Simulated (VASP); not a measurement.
A run of VASP 6.6.1:

File INCAR:

```
SYSTEM = Si3C2
PREC     = Accurate       ! precision mode
ENCUT    = 600            ! plane-wave cutoff, eV
EDIFF    = 1E-7           ! SCF threshold, eV
ISMEAR   = 0              ! smearing method
SIGMA    = 0.1            ! smearing width, eV
LREAL    = .FALSE.        ! projectors in reciprocal space
LASPH    = .TRUE.         ! aspherical terms in the spheres
NELM     = 100            ! most SCF steps
ALGO     = Normal         ! electronic algorithm
ISIF     = 3              ! what is computed and relaxed
LWAVE    = .FALSE.        ! write WAVECAR
LCHARG   = .FALSE.        ! write CHGCAR
GGA      = PE             ! functional
IBRION   = 2              ! ionic algorithm
NSW      = 100            ! ionic steps
EDIFFG   = -0.01          ! ionic threshold
NELECT   = 39.0
```

File KPOINTS:

```
Automatic mesh
0
G
  12 12 4
  0 0 0
```

File POSCAR:

```
Si3C2
1.0
    3.0987734086      0.0000000000      0.0000000000
   -1.5493867043      2.6836164924      0.0000000000
    0.0000000000      0.0000000000     16.3816035206
Si C
6 4
Direct
    0.3333333333      0.6666666667      0.2500000000
    0.3333333333      0.6666666667      0.5808264937
    0.3333333333      0.6666666667      0.9191735063
    0.6666666667      0.3333333333      0.0808264937
    0.6666666667      0.3333333333      0.4191735063
    0.6666666667      0.3333333333      0.7500000000
    0.3333333333      0.6666666667      0.0833830195
    0.3333333333      0.6666666667      0.4166169805
    0.6666666667      0.3333333333      0.5833830195
    0.6666666667      0.3333333333      0.9166169805
```

Potentials or basis: VASP PAW PBE potentials, release 64 (Si, C).

The run is started by

```console
$ cat potpaw_PBE.64/Si/POTCAR potpaw_PBE.64/C/POTCAR > POTCAR
$ mpirun -np 1 vasp_std > vasp.out
```

Hardware: 1 thread of Intel(R) Xeon(R) 6975P-C (Granite Rapids), with other jobs on the host.

How long does it take, and how much memory?

It took 21 min on 1 thread of Intel(R) Xeon(R) 6975P-C (Granite Rapids), on a shared host, peak memory 0.45 GiB. Counts: scf iterations 129, k points 57, ion steps 16.
